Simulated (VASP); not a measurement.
# CaO (Fm-3m) in VASP: further runs

CaO is run at these levels: LDA; tasks: single point, relaxation of cell and atoms.

All numbers are computed with VASP 6.6.1; they aren't measurements. Logs are shortened: lines on timing, memory, paths and dates and some standing lists are left out, and cuts for length are marked.

**1. The cell of the first run**

It takes space group Fm-3m (No. 225, cubic). Conventional cell: a = 4.707 Å, b = 4.707 Å, c = 4.707 Å, α = 90.00°, β = 90.00°, γ = 90.00°. Ca (site symmetry m-3m) has 6 O at 2.35 Å within 3.1 Å. Within 3.1 Å of O (site symmetry m-3m) lie 6 Ca at 2.35 Å.

**2. Single point, LDA**

Input file INCAR:

```
PREC = Accurate
ENCUT = 600
EDIFF = 1E-6
ISMEAR = 0
SIGMA = 0.02
LREAL = False
LASPH = True
NELM = 120
ALGO = Normal
ISIF = 2
LWAVE = False
LCHARG = False
GGA = CA
NBANDS = 15
GGA_COMPAT = False
```

Input file KPOINTS:

```
regular mesh
0
Gamma
  8 8 8
```

Input file POSCAR:

```
CaO
1.0
    0.0000000000      2.3537266409      2.3537266409
    2.3537266409      0.0000000000      2.3537266409
    2.3537266409      2.3537266409      0.0000000000
Ca O
1 1
Direct
    0.0000000000      0.0000000000      0.0000000000
    0.5000000000      0.5000000000      0.5000000000
```

Potentials or basis: VASP PAW LDA potentials, release 64 (Ca_sv, O).

The run is started by

```bash
> cat potpaw_LDA.64/Ca_sv/POTCAR potpaw_LDA.64/O/POTCAR > POTCAR
> mpirun -np 1 vasp_std > vasp.out
```

OUTCAR:

```text
PREC = Accurate
   ENCUT = 600
   EDIFF = 1E-6
   ISMEAR = 0
   LREAL = False
   LASPH = True
   NELM = 120
   ISIF = 2
   GGA = CA

 ion  position               nearest neighbor table
   1  0.000  0.000  0.000-   2 2.35   2 2.35   2 2.35   2 2.35   2 2.35   2 2.35
   2  0.500  0.500  0.500-   1 2.35   1 2.35   1 2.35   1 2.35   1 2.35   1 2.35

  LATTYP: Found a face centered cubic cell.
 ALAT       =     4.7074532818

  Lattice vectors:

 A1 = (   0.0000000000,   2.3537266409,   2.3537266409)
 A2 = (   2.3537266409,   0.0000000000,   2.3537266409)
 A3 = (   2.3537266409,   2.3537266409,   0.0000000000)

Analysis of symmetry for initial positions (statically):
=====================================================================
 Subroutine PRICEL returns:
 Original cell was already a primitive cell.

 Routine SETGRP: Setting up the symmetry group for a
 face centered cubic supercell.

 Subroutine GETGRP returns: Found 48 space group operations
 (whereof 48 operations were pure point group operations)
 out of a pool of 48 trial point group operations.

The static configuration has the point symmetry O_h .

Analysis of symmetry for dynamics (positions and initial velocities):
=====================================================================
 Subroutine PRICEL returns:
 Original cell was already a primitive cell.

 Routine SETGRP: Setting up the symmetry group for a
 face centered cubic supercell.

 Subroutine GETGRP returns: Found 48 space group operations
 (whereof 48 operations were pure point group operations)
 out of a pool of 48 trial point group operations.

The dynamic configuration has the point symmetry O_h .

 Subroutine INISYM returns: Found 48 space group operations
 (whereof 48 operations are pure point group operations),
 and found     1 'primitive' translations

----------------------------------------------------------------------------------------

                                     Primitive cell

  volume of cell :      26.0794

  direct lattice vectors                    reciprocal lattice vectors
     0.000000000  2.353726641  2.353726641    -0.212429086  0.212429086  0.212429086
     2.353726641  0.000000000  2.353726641     0.212429086 -0.212429086  0.212429086
     2.353726641  2.353726641  0.000000000     0.212429086  0.212429086 -0.212429086

  length of vectors
     3.328672138  3.328672138  3.328672138     0.367937971  0.367937971  0.367937971

  position of ions in fractional coordinates (direct lattice)
     0.000000000  0.000000000  0.000000000
     0.500000000  0.500000000  0.500000000

  ion indices of the primitive-cell ions
   primitive index   ion index
                 1           1
                 2           2

----------------------------------------------------------------------------------------

 KPOINTS: regular mesh

Automatic generation of k-mesh.
 Grid dimensions read from file:
 generate k-points for:    8    8    8

 Generating k-lattice:

  Cartesian coordinates                     Fractional coordinates (reciprocal lattice)
    -0.026553636  0.026553636  0.026553636     0.125000000  0.000000000  0.000000000
     0.026553636 -0.026553636  0.026553636     0.000000000  0.125000000  0.000000000
     0.026553636  0.026553636 -0.026553636     0.000000000  0.000000000  0.125000000

  Length of vectors
     0.045992246  0.045992246  0.045992246

  Shift w.r.t. Gamma in fractional coordinates (k-lattice)
     0.000000000  0.000000000  0.000000000

 Subroutine IBZKPT returns following result:
 ===========================================

 Found     29 irreducible k-points:

 Following reciprocal coordinates:
            Coordinates               Weight
  0.000000  0.000000  0.000000      1.000000
  0.125000  0.000000  0.000000      8.000000
  0.250000  0.000000  0.000000      8.000000
  0.375000  0.000000  0.000000      8.000000
  0.500000  0.000000  0.000000      4.000000
  0.125000  0.125000  0.000000      6.000000
[... 16 lines left out ...]
  0.500000  0.250000  0.125000     48.000000
 -0.375000  0.250000  0.125000     24.000000
 [... further k-points ...]
   k-points           NKPTS =     29   k-points in BZ     NKDIM =     29   number of bands    NBANDS=     15
   number of dos      NEDOS =    301   number of ions     NIONS =      2
   total plane-waves  NPLWV =  21952
   dimension x,y,z NGX =    28 NGY =   28 NGZ =   28
   dimension x,y,z NGXF=    56 NGYF=   56 NGZF=   56
   ions per type =               1   1
   NGX,Y,Z   is equivalent  to a cutoff of  13.98, 13.98, 13.98 a.u.
   NGXF,Y,Z  is equivalent  to a cutoff of  27.97, 27.97, 27.97 a.u.
 SYSTEM =  unknown system
   PREC   = accura    normal or accurate (medium, high low for compatibility)
   ISTART =      0    job   : 0-new  1-cont  2-samecut
   ICHARG =      2    charge: 1-file 2-atom 10-const
   ISPIN  =      1    spin polarized calculation?
   LNONCOLLINEAR =      F non collinear calculations
   LSORBIT =      F    spin-orbit coupling
   LASPH  =      T    aspherical Exc in radial PAW
   ENCUT  =  600.0 eV  44.10 Ry    6.64 a.u.   6.65  6.65  6.65*2*pi/ulx,y,z
   NELM   =    120;   NELMIN=  2; NELMDL= -5     # of ELM steps
   EDIFF  = 0.1E-05   stopping-criterion for ELM
   LREAL  =      F    real-space projection
   EDIFFG = 0.1E-04   stopping-criterion for IOM
   NSW    =      0    number of steps for IOM
   IBRION =     -1    ionic relax: 0-MD 1-quasi-New 2-CG
   NFREE  =      0    steps in history (QN), initial steepest desc. (CG)
   ISIF   =      2    stress and relaxation
   ISYM   =      2    0-nonsym 1-usesym 2-fastsym
   POTIM  = 0.5000    time-step for ionic-motion
   TEBEG  =    0.0;   TEEND  =   0.0 temperature during run
   PSTRESS=    0.0 pullay stress
   NELECT =      16.0000    total number of electrons
   NUPDOWN=      -1.0000    fix difference up-down
   EMIN   =  10.00;   EMAX   =-10.00  energy-range for DOS
   EFERMI =   0.00;   METHOD = LEGACY
   ISMEAR =     0;   SIGMA  =   0.02  broadening in eV -4-tet -1-fermi 0-gaus
   EFERMI_NEDOS =   21; number of points for ismear=-14 and -15
   IALGO  =     38    algorithm
   IMIX   =      4    mixing-type and parameters
     AMIX     =   0.40;   BMIX     =  1.00
     AMIX_MAG =   1.60;   BMIX_MAG =  1.00
  volume/ion in A,a.u.               =      13.04        88.00
  Fermi-wavevector in a.u.,A,eV,Ry     =   1.391069  2.628740 26.328282  1.935074
  Thomas-Fermi vector in A             =   2.514944
   LORBIT       =      0    0 simple, 1 ext, 2 COOP (PROOUT), +10 PAW based schemes
   GGA     = CA    functional components
   LHFCALC =     F    Hartree Fock is set to
   AEXX    =    0.0000 exact exchange contribution
   IVDW    =     0    specifies the selected vdW correction
   LEPSILON=     F    determine dielectric tensor
   LRPA    =     F    only Hartree local field effects (RPA)
 non-spin polarized calculation
 Gauss-broadening in eV      SIGMA  =   0.02
  energy-cutoff  :      600.00
  volume of cell :       26.08
 maximum number of plane-waves:       893
   NGX = 13   NGY = 13   NGZ = 13

 number of electron      15.9999999 magnetization

 Free energy of the ion-electron system (eV)
  ---------------------------------------------------
  ext. energy  EPLUGINS =         0.00000000
  ---------------------------------------------------
  free energy    TOTEN  =       -14.22302118 eV

  energy without entropy =      -14.22302118  energy(sigma->0) =      -14.22302118

 E-fermi :   2.6085     XC(G=0): -11.3391

 val. band max:        2.3865505768   @ k =   0.0000   0.0000   0.0000
 cond. band min:       5.8065553128   @ k =   0.5000   0.5000   0.0000
 fundamental gap:      3.4200047360
 Fermi energy:         2.6085393070

 k-point     1 :       0.0000    0.0000    0.0000
  band No.  band energies     occupation
      1     -34.4352      2.00000
      2     -15.4276      2.00000
      3     -15.4276      2.00000
      4     -15.4276      2.00000
      5     -12.9442      2.00000
      6       2.3866      2.00000
      7       2.3866      2.00000
      8       2.3866      2.00000
      9       7.4724      0.00000
     10       8.6363      0.00000
     11       8.6363      0.00000
     12       8.6363      0.00000
     13      10.3127      0.00000
     14      10.3127      0.00000
     15      17.5682      0.00000

 k-point     2 :       0.1250    0.0000    0.0000
  band No.  band energies     occupation
      1     -34.4139      2.00000
      2     -15.7324      2.00000
      3     -15.4375      2.00000
      4     -15.4375      2.00000
      5     -12.6321      2.00000
      6       1.8150      2.00000
      7       2.1439      2.00000
      8       2.1439      2.00000
      9       8.1652      0.00000
     10       8.6035      0.00000
     11       8.9292      0.00000
     12       8.9292      0.00000
     13      10.7294      0.00000
     14      10.7294      0.00000
     15      18.2606      0.00000

 k-point     3 :       0.2500    0.0000    0.0000
  band No.  band energies     occupation
      1     -34.3620      2.00000
      2     -16.2958      2.00000
      3     -15.4610      2.00000
      4     -15.4610      2.00000
      5     -12.0485      2.00000
      6       0.7330      2.00000
      7       1.6306      2.00000
      8       1.6306      2.00000
      9       8.6953      0.00000
     10       9.6529      0.00000
     11       9.7009      0.00000
     12       9.7009      0.00000
     13      11.7249      0.00000
     14      11.7249      0.00000
     15      18.8554      0.00000
[... 343 lines left out ...]
 k-point    23 :       0.5000    0.2500    0.1250
  band No.  band energies     occupation
      1     -34.2826      2.00000
      2     -16.5373      2.00000
      3     -15.7213      2.00000
      4     -15.5568      2.00000
      5     -11.8367      2.00000
      6       0.2388      2.00000
      7       1.1970      2.00000
      8       1.4868      2.00000
      9       8.2814      0.00000
     10      10.1420      0.00000
     11      11.1415      0.00000
     12      11.3373      0.00000
     13      12.7851      0.00000
     14      14.0049      0.00000
     15      17.7822      0.00000

 k-point    24 :      -0.3750    0.2500    0.1250
  band No.  band energies     occupation
      1     -34.2652      2.00000
      2     -16.6153      2.00000
      3     -15.7408      2.00000
      4     -15.5906      2.00000
      5     -11.7731      2.00000
      6       0.1842      2.00000
      7       1.1762      2.00000
      8       1.2169      2.00000
      9       9.2684      0.00000
     10       9.3386      0.00000
     11      11.4722      0.00000
     12      11.7799      0.00000
     13      13.1049      0.00000
     14      14.8215      0.00000
     15      16.8769      0.00000

 [... further k-points ...]

------------------------ aborting loop because EDIFF is reached ----------------------------------------

  FORCE on cell =-STRESS in cart. coord.  units (eV):
  Direction    XX          YY          ZZ          XY          YZ          ZX
  --------------------------------------------------------------------------------------
  -------------------------------------------------------------------------------------
  Total        0.1432455      0.1432455      0.1432455     -0.0000000     -0.0000000     -0.0000000
  in kB        8.8002222      8.8002222      8.8002222     -0.0000000     -0.0000000     -0.0000000
  external PRESSURE =       8.8002222 kB  Pullay stress =       0.0000000 kB

 VOLUME and BASIS-vectors are now :
 -----------------------------------------------------------------------------
  energy-cutoff  :      600.00
  volume of cell :       26.08
      direct lattice vectors                 reciprocal lattice vectors
     0.000000000  2.353726641  2.353726641    -0.212429086  0.212429086  0.212429086
     2.353726641  0.000000000  2.353726641     0.212429086 -0.212429086  0.212429086
     2.353726641  2.353726641  0.000000000     0.212429086  0.212429086 -0.212429086

 POSITION                                       TOTAL-FORCE (eV/Angst)
 -----------------------------------------------------------------------------------
      0.00000      0.00000      0.00000         0.000000     -0.000000      0.000000
      2.35373      2.35373      2.35373        -0.000000      0.000000     -0.000000
 -----------------------------------------------------------------------------------
    total drift:                                0.000000      0.000000      0.000000

  FREE ENERGIE OF THE ION-ELECTRON SYSTEM (eV)
  ---------------------------------------------------
  free  energy   TOTEN  =       -14.2230211753 eV

  energy  without entropy=      -14.2230211753  energy(sigma->0) =      -14.22302118
```

Run time: 14 s. Hardware: 1 thread of Intel Xeon (Emerald Rapids), shared host; peak memory 0.15 GiB.

Results:

```
Free energy            : -14.2230 eV
Pressure               : 0.9 GPa
Band gap on the k mesh : 3.42 eV (least direct gap 3.78 eV)
```

A k mesh can miss the band edges. A hybrid or GW would open this gap; LDA tends to underestimate it.

**3. Relaxation of cell and atoms, LDA**

This run uses another cell than the first one, of 13.07 Å³/atom.

Input file INCAR:

```
PREC = Accurate ; ENCUT = 600
EDIFF = 1E-7 ; ISMEAR = 0
SIGMA = 0.02 ; LREAL = F
LASPH = T ; NELM = 120
ALGO = Normal ; ISIF = 3
LWAVE = F ; LCHARG = F
GGA = CA ; IBRION = 2
NSW = 100 ; EDIFFG = -0.002
GGA_COMPAT = F ; NELMIN = 4
```

KPOINTS is that of step 2.

Input file POSCAR:

```
CaO
1.0
    0.0000000000      2.3557358099      2.3557358099
    2.3557358099      0.0000000000      2.3557358099
    2.3557358099      2.3557358099      0.0000000000
Ca O
1 1
Direct
    0.0000000000      0.0000000000      0.0000000000
    0.5000000000      0.5000000000      0.5000000000
```

Potentials or basis: VASP PAW LDA potentials, release 64 (Ca_sv, O).

The run is started by

```bash
> cat potpaw_LDA.64/Ca_sv/POTCAR potpaw_LDA.64/O/POTCAR > POTCAR
> mpirun -np 1 vasp_std > vasp.out
```

It took 39 s on 1 thread of Intel Xeon 8481C, shared host; peak memory 0.15 GiB.

The run converged. Its results:

| Property | Result |
| --- | --- |
| Free energy | -14.2236 eV |
| Relaxed volume | 13.13 Å³/atom |
| Relaxed cell | a = 3.336 Å, b = 3.336 Å, c = 3.336 Å, α = 60.00°, β = 60.00°, γ = 60.00° |
| Space group after relaxing (to 0.1 Å) | Fm-3m (No. 225) |
| Energy gained by relaxing | 0.1 meV/atom |
| Ionic steps | 3 |
| Pressure after relaxing | 0.0 GPa |
| Band gap on the k mesh | 3.43 eV (least direct gap 3.79 eV) |

The path:
| step | energy change (eV) | largest force (eV/Å) | pressure (GPa) | volume (Å³) |
| --- | --- | --- | --- | --- |
| 1 | 0.0000 | 0.0000 | 0.54 | 26.15 |
| 2 | -0.0001 | 0.0000 | -0.29 | 26.31 |
| 3 | -0.0002 | 0.0000 | 0.00 | 26.25 |

Final structure:
```
Ca O
1.0
     0.00000    2.35897    2.35897
     2.35897    0.00000    2.35897
     2.35897    2.35897    0.00000
Ca O
1 1
Direct
  0.00000 0.00000 0.00000
  0.50000 0.50000 0.50000
```

Levels at points of the mesh, in eV from the valence-band top:
```
           k point  band 4  band 5  band 6  band 7  band 8  band 9  band 10  band 11  band 12
(0.00, 0.00, 0.00)  -17.85  -15.32    0.00    0.00    0.00    5.03     6.24     6.24     6.24
(0.50, 0.00, 0.00)  -17.91  -13.81   -2.85   -1.35   -1.35    7.21     8.61     8.61     8.74
(0.50, 0.50, 0.00)  -18.14  -15.07   -1.27   -0.36   -0.36    3.43     8.44     9.19     9.92
```

A k mesh can miss the band edges.
